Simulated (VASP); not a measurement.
AsS5:

```
CELL_PARAMETERS angstrom
5.74254 0.00000 0.00000
-2.87127 4.97319 0.00000
0.00000 0.00000 3.82459
ATOMIC_POSITIONS crystal
As 0.00000 0.00000 0.00000
S 0.50000 0.00000 0.50000
S 0.50000 0.50000 0.50000
S 0.00000 0.50000 0.50000
S 0.33333 0.66667 0.00000
S 0.66667 0.33333 0.00000
```

The cell was generated, and may not be a known phase.

- Program: VASP 6.6.1
- Task: relaxation of cell and atoms
- Functional: PBE
- Potentials or basis: VASP PAW PBE potentials, release 64 (As, S)
- Cutoff: 600 eV
- k mesh: 6 × 6 × 4
- Occupations: gaussian, width 0.1 eV
- Spin: no spin polarisation

At the start: pressure 0.4 GPa; volume 18.20 Å³/atom.

**Question.** Where does the relaxation end?

**Answer.** Over 7 steps the energy falls by 153.9 meV/atom and the volume is 19.44 Å³/atom (+6.8 %); space group P6/mmm (No. 191, to 0.1 Å) before and after.

The path:
```tsv
step	energy change (eV)	largest force (eV/Å)	pressure (GPa)	volume (Å³)
1	0.0000	0.0000	0.38	109.23
2	-0.0663	0.0000	0.55	109.89
3	-0.4306	0.0000	0.46	111.55
4	-0.8921	0.0000	2.28	113.28
5	-0.9089	0.0000	1.64	113.18
6	-0.8795	0.0000	-2.35	122.78
7	-0.9236	0.0000	0.02	116.62
```

Final structure:
```
CELL_PARAMETERS angstrom
6.42529 0.00000 0.00000
-3.21265 5.56447 0.00000
0.00000 0.00000 3.26172
ATOMIC_POSITIONS crystal
As 0.00000 0.00000 0.00000
S 0.50000 0.00000 0.50000
S 0.50000 0.50000 0.50000
S 0.00000 0.50000 0.50000
S 0.33333 0.66667 0.00000
S 0.66667 0.33333 0.00000
```

Caveat: the k points lie up to 0.48 Å⁻¹ apart in the final cell, too coarse for converged energies and pressures of a metal; an odd number of electrons without spin polarisation forces a metal; a magnetic or distorted state may lie lower.

Run time: the PBE cell relaxation behind this (6 atoms in its input) took 3.5 min of wall time on one MPI rank of Intel Xeon Platinum 8488C (Sapphire Rapids). Command: `mpirun -np 1 vasp_std > vasp.out`. The host was shared with other jobs, which can slow a run.
